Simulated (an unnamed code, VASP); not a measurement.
Two plane-wave programs on Sr2SO

POSCAR

```
Sr2SO
1.0
    4.0432370000      0.0000000000      0.0000000000
    0.0000000000      4.0432370000      0.0000000000
    0.0000000000      0.0000000000      5.7180000000
Sr S O
2 1 1
Direct
    0.5000000000      0.5000000000      0.5000000000
    0.0000000000      0.0000000000      0.0000000000
    0.0000000000      0.0000000000      0.5000000000
    0.5000000000      0.5000000000      0.0000000000
```

The input INCAR.step1:

```
  PREC = Accurate
  ENCUT = 520
  EDIFF = 1E-5
  ISMEAR = -1
  SIGMA = 0.05
  LREAL = False
  LASPH = True
  NELM = 60
  ALGO = Normal
  ISIF = 2
  LWAVE = True
  LCHARG = False
  NBANDS = 24
  GGA = PE
```

File INCAR.step2:

```
  PREC = Accurate
  ENCUT = 520
  EDIFF = 1E-7
  ISMEAR = -1
  SIGMA = 0.05
  LREAL = False
  LASPH = True
  NELM = 60
  ALGO = Normal
  ISIF = 2
  LWAVE = False
  LCHARG = False
  GGA = PE
  LHFCALC = True
  AEXX = 0.15
  HFSCREEN = 0.2078699
  PRECFOCK = Normal
  NBANDS = 24
  ISTART = 1
```

File KPOINTS:

```
Automatic mesh
0
Gamma
  4 4 3
```

input.yaml

```yaml
crystal:
  lattice:
    - [4.043237, 0.0, 0.0]
    - [0.0, 4.043237, 0.0]
    - [0.0, 0.0, 5.718]
  atoms:
    - { symbol: Sr, position: [0.5, 0.5, 0.5] }
    - { symbol: Sr, position: [0.0, 0.0, 0.0] }
    - { symbol: S, position: [0.0, 0.0, 0.5] }
    - { symbol: O, position: [0.5, 0.5, 0.0] }
hamiltonian:
  xc:
    exchange: pbe
    correlation: pbe
    exx: { coeff: 0.15, omega: 0.2078699 }
  pseudopotentials: { kind: paw }
kpoints:
  mp_grid: { grid: [4, 4, 3] }
scf:
  occupations: { method: fermi_dirac, width: 0.05 }
output:
  forces: true
  stress: true
  eigenvalues: true
```

Alike in both runs: task single point; functional PBE-based screened hybrid with 15 % exact exchange with a share of 0.15 of exact exchange and HFSCREEN = 0.2078699; k mesh 4 × 4 × 3; occupations fermi-dirac, width 0.05 eV; no spin polarisation.

```csv
,VASP,unnamed code
version,VASP 6.6.1,unnamed code
potentials or method,"VASP PAW PBE potentials, release 64 (Sr_sv, S, O)",unnamed-code PAW
plane-wave cutoff (eV),520,420
valence electrons in the cell,32,32
```

|  | VASP | unnamed code | unnamed code less VASP |
| --- | --- | --- | --- |
| gap on the k mesh at the Fermi level (eV) | 2.90 | 2.93 | +0.026 |
| least direct gap on the mesh (eV) | 2.90 | 2.93 | +0.026 |
| pressure (GPa) | -0.6 | -0.8 | -0.19 |
| traceless stress, the component that is largest in VASP (GPa) | 0.09 | 0.09 | -0.002 |

VASP's potentials were made for PBE, not for PBE-based screened hybrid with 15 % exact exchange. The functional is the same, so the differences come from potentials, cutoffs and numerics.

Noted on the unnamed code's run: odd divisions of the mesh miss points on the zone boundary, where band edges often lie, so the gap on the mesh can be too wide.

Run times:

- unnamed code: 18 s of wall time on 2 threads of an Arm Neoverse V2, started by `dft run input.yaml --threads 2 --pin off --max-ram 5632MiB --backend cpu --events-out ev --progress --plain --runs-dir out`.

Each run was timed once on a shared host, so it is rough. A time includes anything else that the run computed. The unnamed code was a development build.
